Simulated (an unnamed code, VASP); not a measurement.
Ca2AsF: VASP beside the unnamed code

```
Ca As F
1.0
     2.08010    1.20094    6.03702
    -2.08010    1.20094    6.03702
     0.00000   -2.40189    6.03702
Ca As F
2 1 1
Direct
  0.25068 0.25068 0.25068
  0.74932 0.74932 0.74932
  0.50000 0.50000 0.50000
  0.00000 0.00000 0.00000
```

Alike in both runs: functional PBE; k mesh 6 × 6 × 6; occupations gaussian, width 0.1 eV; no spin polarisation.

The unnamed code relaxed the structure, and its values are those at the end. VASP's run is a single point on that final structure, the one shown.

|  | VASP | unnamed code |
| --- | --- | --- |
| version | VASP 6.6.1 | unnamed code |
| potentials or method | VASP PAW PBE potentials, release 64 (Ca_sv, As, F) | scalar-relativistic, plane waves, PAW |
| plane-wave cutoff (eV) | 520 | 420 |
| valence electrons in the cell | 32 | 42 |

|  | VASP | unnamed code | unnamed code less VASP |
| --- | --- | --- | --- |
| gap on the k mesh at the Fermi level (eV) | 0.79 | 0.80 | +0.005 |
| least direct gap on the mesh (eV) | 0.79 | 0.80 | +0.005 |
| pressure (GPa) | 0.3 | 0.2 | -0.13 |
| rms of the force components (eV/Å) | 0.018 | 0.009 | -0.0095 |

VASP's potentials hold 32 valence electrons a cell and the unnamed code's 42, so a difference there can come from the potentials and not from the codes.

Time and hardware:

- unnamed code: 14 s of wall time on 2 threads of an Arm Neoverse V2, started by `dft run input.yaml --threads 2 --pin off --max-ram 6144MiB --backend cpu --events-out ev --progress --plain --runs-dir out`.

Each time is that of a single run on a host shared with other jobs, which can slow it. The unnamed code's time covers its whole relaxation, of 6 steps. The unnamed code was a development build. These times show the scale of the cost.
